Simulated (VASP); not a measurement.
# C (Fm-3m) in VASP: single point with PBE

Aim: the single point of C with PBE.

Everything below comes from runs of VASP 6.6.1. Logs are shortened: lines on timing, memory, paths and dates and some standing lists are left out, and cuts for length are marked.

**1. The cell of the first run**

The structure is cubic, space group Fm-3m (No. 225). Conventional cell: a = 2.446 Å, b = 2.446 Å, c = 2.446 Å, α = 90.00°, β = 90.00°, γ = 90.00°. Within 2.3 Å of C (site symmetry m-3m) lie 12 C at 1.73 Å.

**2. Single point, PBE (3.66 Å³/atom)**

File INCAR:

```
ALGO = Normal
EDIFF = 1E-6
ENCUT = 600
GGA = PE
GGA_COMPAT = False
ISIF = 2
ISMEAR = -1
LASPH = True
LCHARG = False
LREAL = False
LWAVE = False
NBANDS = 8
NELM = 120
PREC = Accurate
SIGMA = 0.1
```

File KPOINTS:

```
k-points
0
Gamma
  22 22 22
```

File POSCAR:

```
C
1.0
    0.0000000000      1.2227871426      1.2227871426
    1.2227871426      0.0000000000      1.2227871426
    1.2227871426      1.2227871426      0.0000000000
C
1
Direct
    0.0000000000      0.0000000000      0.0000000000
```

Potentials or basis: VASP PAW PBE potentials, release 64 (C).

Started as:

```sh
> cat potpaw_PBE.64/C/POTCAR > POTCAR
> mpirun -np 1 vasp_std > vasp.out
```

OUTCAR:

```text
EDIFF = 1E-6
   ENCUT = 600
   GGA = PE
   ISIF = 2
   ISMEAR = -1
   LASPH = True
   LREAL = False
   NELM = 120
   PREC = Accurate

 ion  position               nearest neighbor table
   1  0.000  0.000  0.000-

  LATTYP: Found a face centered cubic cell.
 ALAT       =     2.4455742852

  Lattice vectors:

 A1 = (   0.0000000000,   1.2227871426,   1.2227871426)
 A2 = (   1.2227871426,   0.0000000000,   1.2227871426)
 A3 = (   1.2227871426,   1.2227871426,   0.0000000000)

Analysis of symmetry for initial positions (statically):
=====================================================================
 Subroutine PRICEL returns:
 Original cell was already a primitive cell.

 Routine SETGRP: Setting up the symmetry group for a
 face centered cubic supercell.

 Subroutine GETGRP returns: Found 48 space group operations
 (whereof 48 operations were pure point group operations)
 out of a pool of 48 trial point group operations.

The static configuration has the point symmetry O_h .

Analysis of symmetry for dynamics (positions and initial velocities):
=====================================================================
 Subroutine PRICEL returns:
 Original cell was already a primitive cell.

 Routine SETGRP: Setting up the symmetry group for a
 face centered cubic supercell.

 Subroutine GETGRP returns: Found 48 space group operations
 (whereof 48 operations were pure point group operations)
 out of a pool of 48 trial point group operations.

The dynamic configuration has the point symmetry O_h .

 Subroutine INISYM returns: Found 48 space group operations
 (whereof 48 operations are pure point group operations),
 and found     1 'primitive' translations

----------------------------------------------------------------------------------------

                                     Primitive cell

  volume of cell :       3.6566

  direct lattice vectors                    reciprocal lattice vectors
     0.000000000  1.222787143  1.222787143    -0.408901912  0.408901912  0.408901912
     1.222787143  0.000000000  1.222787143     0.408901912 -0.408901912  0.408901912
     1.222787143  1.222787143  0.000000000     0.408901912  0.408901912 -0.408901912

  length of vectors
     1.729282161  1.729282161  1.729282161     0.708238886  0.708238886  0.708238886

  position of ions in fractional coordinates (direct lattice)
     0.000000000  0.000000000  0.000000000

  ion indices of the primitive-cell ions
   primitive index   ion index
                 1           1

----------------------------------------------------------------------------------------

 KPOINTS: k-points

Automatic generation of k-mesh.
 Grid dimensions read from file:
 generate k-points for:   22   22   22

 Generating k-lattice:

  Cartesian coordinates                     Fractional coordinates (reciprocal lattice)
    -0.018586451  0.018586451  0.018586451     0.045454545  0.000000000  0.000000000
     0.018586451 -0.018586451  0.018586451     0.000000000  0.045454545  0.000000000
     0.018586451  0.018586451 -0.018586451     0.000000000  0.000000000  0.045454545

  Length of vectors
     0.032192677  0.032192677  0.032192677

  Shift w.r.t. Gamma in fractional coordinates (k-lattice)
     0.000000000  0.000000000  0.000000000

 Subroutine IBZKPT returns following result:
 ===========================================

 Found    328 irreducible k-points:

 Following reciprocal coordinates:
            Coordinates               Weight
  0.000000  0.000000  0.000000      1.000000
  0.045455  0.000000  0.000000      8.000000
  0.090909  0.000000  0.000000      8.000000
  0.136364  0.000000  0.000000      8.000000
  0.181818  0.000000  0.000000      8.000000
  0.227273  0.000000  0.000000      8.000000
[... 16 lines left out ...]
  0.500000  0.045455  0.000000     24.000000
 -0.454545  0.045455  0.000000     24.000000
 [... further k-points ...]
   k-points           NKPTS =    328   k-points in BZ     NKDIM =    328   number of bands    NBANDS=      8
   number of dos      NEDOS =    301   number of ions     NIONS =      1
   total plane-waves  NPLWV =   2744
   dimension x,y,z NGX =    14 NGY =   14 NGZ =   14
   dimension x,y,z NGXF=    28 NGYF=   28 NGZF=   28
   ions per type =               1
   NGX,Y,Z   is equivalent  to a cutoff of  13.46, 13.46, 13.46 a.u.
   NGXF,Y,Z  is equivalent  to a cutoff of  26.92, 26.92, 26.92 a.u.
 SYSTEM =  unknown system
   PREC   = accura    normal or accurate (medium, high low for compatibility)
   ISTART =      0    job   : 0-new  1-cont  2-samecut
   ICHARG =      2    charge: 1-file 2-atom 10-const
   ISPIN  =      1    spin polarized calculation?
   LNONCOLLINEAR =      F non collinear calculations
   LSORBIT =      F    spin-orbit coupling
   LASPH  =      T    aspherical Exc in radial PAW
   ENCUT  =  600.0 eV  44.10 Ry    6.64 a.u.   3.45  3.45  3.45*2*pi/ulx,y,z
   NELM   =    120;   NELMIN=  2; NELMDL= -5     # of ELM steps
   EDIFF  = 0.1E-05   stopping-criterion for ELM
   LREAL  =      F    real-space projection
   EDIFFG = 0.1E-04   stopping-criterion for IOM
   NSW    =      0    number of steps for IOM
   IBRION =     -1    ionic relax: 0-MD 1-quasi-New 2-CG
   NFREE  =      0    steps in history (QN), initial steepest desc. (CG)
   ISIF   =      2    stress and relaxation
   ISYM   =      2    0-nonsym 1-usesym 2-fastsym
   POTIM  = 0.5000    time-step for ionic-motion
   TEBEG  =    0.0;   TEEND  =   0.0 temperature during run
   PSTRESS=    0.0 pullay stress
   NELECT =       4.0000    total number of electrons
   NUPDOWN=      -1.0000    fix difference up-down
   EMIN   =  10.00;   EMAX   =-10.00  energy-range for DOS
   EFERMI =   0.00;   METHOD = LEGACY
   ISMEAR =    -1;   SIGMA  =   0.10  broadening in eV -4-tet -1-fermi 0-gaus
   EFERMI_NEDOS =   21; number of points for ismear=-14 and -15
   IALGO  =     38    algorithm
   IMIX   =      4    mixing-type and parameters
     AMIX     =   0.40;   BMIX     =  1.00
     AMIX_MAG =   1.60;   BMIX_MAG =  1.00
  volume/ion in A,a.u.               =       3.66        24.68
  Fermi-wavevector in a.u.,A,eV,Ry     =   1.686814  3.187617 38.713239  2.845343
  Thomas-Fermi vector in A             =   2.769412
   LORBIT       =      0    0 simple, 1 ext, 2 COOP (PROOUT), +10 PAW based schemes
   GGA     = PE    functional components
   LHFCALC =     F    Hartree Fock is set to
   AEXX    =    0.0000 exact exchange contribution
   IVDW    =     0    specifies the selected vdW correction
   LEPSILON=     F    determine dielectric tensor
   LRPA    =     F    only Hartree local field effects (RPA)
 non-spin polarized calculation
  energy-cutoff  :      600.00
  volume of cell :        3.66
 maximum number of plane-waves:       130
 NGX is ok and might be reduce to    14

 number of electron       4.0000000 magnetization

 Free energy of the ion-electron system (eV)
  ---------------------------------------------------
  ext. energy  EPLUGINS =         0.00000000
  ---------------------------------------------------
  free energy    TOTEN  =        -2.23570530 eV

  energy without entropy =       -2.22779306  energy(sigma->0) =       -2.23174918

 E-fermi :  20.5758     XC(G=0): -16.2513

 val. band max:       20.5326056952   @ k =  -0.4545   0.4545   0.0455
 cond. band min:      20.5773016545   @ k =  -0.4545   0.4545   0.0000
 fundamental gap:      0.0446959593
 Fermi energy:        20.5757848426

 k-point     1 :       0.0000    0.0000    0.0000
  band No.  band energies     occupation
      1     -10.7932      2.00000
      2      35.2104      0.00000
      3      35.2104      0.00000
      4      35.2104      0.00000
      5      61.1364      0.00000
      6      61.1364      0.00000
      7      61.1364      0.00000
      8      66.8246      0.00000

 k-point     2 :       0.0455    0.0000    0.0000
  band No.  band energies     occupation
      1     -10.6689      2.00000
      2      34.6972      0.00000
      3      35.1019      0.00000
      4      35.1019      0.00000
      5      59.6528      0.00000
      6      61.3941      0.00000
      7      61.3941      0.00000
      8      69.0432      0.00000

 k-point     3 :       0.0909    0.0000    0.0000
  band No.  band energies     occupation
      1     -10.2949      2.00000
      2      33.1927      0.00000
      3      34.7993      0.00000
      4      34.7993      0.00000
      5      57.6769      0.00000
      6      62.0800      0.00000
      7      62.0800      0.00000
      8      72.0709      0.00000

 k-point     4 :       0.1364    0.0000    0.0000
  band No.  band energies     occupation
      1      -9.6720      2.00000
      2      30.8271      0.00000
      3      34.3556      0.00000
      4      34.3556      0.00000
      5      56.4620      0.00000
      6      62.8739      0.00000
      7      62.8739      0.00000
      8      70.1662      0.00000

 k-point     5 :       0.1818    0.0000    0.0000
  band No.  band energies     occupation
      1      -8.8012      2.00000
      2      27.8417      0.00000
      3      33.8364      0.00000
      4      33.8364      0.00000
      5      56.0627      0.00000
      6      63.1398      0.00000
      7      63.1398      0.00000
      8      67.9610      0.00000
[... 177 lines left out ...]
 k-point    22 :       0.4545    0.0455    0.0000
  band No.  band energies     occupation
      1       0.4899      2.00000
      2       9.4171      2.00000
      3      31.1459      0.00000
      4      31.5270      0.00000
      5      54.4118      0.00000
      6      57.8814      0.00000
      7      61.0480      0.00000
      8      63.2050      0.00000

 k-point    23 :       0.5000    0.0455    0.0000
  band No.  band energies     occupation
      1       2.0508      2.00000
      2       7.4764      2.00000
      3      31.2256      0.00000
      4      31.2597      0.00000
      5      54.2894      0.00000
      6      57.3500      0.00000
      7      61.5502      0.00000
      8      62.9920      0.00000

 k-point    24 :      -0.4545    0.0455    0.0000
  band No.  band energies     occupation
      1       1.6593      2.00000
      2       7.9437      2.00000
      3      31.0288      0.00000
      4      31.4885      0.00000
      5      54.5318      0.00000
      6      57.1885      0.00000
      7      61.4367      0.00000
      8      63.1081      0.00000

 [... further k-points ...]

------------------------ aborting loop because EDIFF is reached ----------------------------------------

  FORCE on cell =-STRESS in cart. coord.  units (eV):
  Direction    XX          YY          ZZ          XY          YZ          ZX
  --------------------------------------------------------------------------------------
  -------------------------------------------------------------------------------------
  Total        8.2697040      8.2697040      8.2697040     -0.0000000     -0.0000000      0.0000000
  in kB     3623.4140326   3623.4140326   3623.4140326     -0.0000000     -0.0000000      0.0000000
  external PRESSURE =    3623.4140326 kB  Pullay stress =       0.0000000 kB

 VOLUME and BASIS-vectors are now :
 -----------------------------------------------------------------------------
  energy-cutoff  :      600.00
  volume of cell :        3.66
      direct lattice vectors                 reciprocal lattice vectors
     0.000000000  1.222787143  1.222787143    -0.408901912  0.408901912  0.408901912
     1.222787143  0.000000000  1.222787143     0.408901912 -0.408901912  0.408901912
     1.222787143  1.222787143  0.000000000     0.408901912  0.408901912 -0.408901912

 POSITION                                       TOTAL-FORCE (eV/Angst)
 -----------------------------------------------------------------------------------
      0.00000      0.00000      0.00000         0.000000      0.000000     -0.000000
 -----------------------------------------------------------------------------------
    total drift:                               -0.000000      0.000000     -0.000000

  FREE ENERGIE OF THE ION-ELECTRON SYSTEM (eV)
  ---------------------------------------------------
  free  energy   TOTEN  =        -2.2357052952 eV

  energy  without entropy=       -2.2277930606  energy(sigma->0) =       -2.23174918
```

Run time: 5.7 s. Hardware: 1 thread of Intel Xeon 8481C, shared host; peak memory 0.11 GiB.

Results:

- Free energy: -2.2357 eV
- Pressure: 362.3 GPa
- Band gap on the k mesh: zero (bands 2 and 3 overlap by 19.61 eV)

Levels at points of the mesh, in eV from the Fermi level:
```tsv
k point	band 1	band 2	band 3	band 4	band 5	band 6
(0.00, 0.00, 0.00)	-31.37	14.63	14.63	14.63	40.56	40.56
(0.50, 0.00, 0.00)	-18.50	-13.34	10.97	10.97	36.22	36.22
(0.50, 0.50, 0.00)	-14.89	-5.90	2.35	2.35	18.18	22.02
```

Caveat: the cell stands under pressure.

The gap in the log of VASP goes by the Fermi energy; the results here count the filled bands.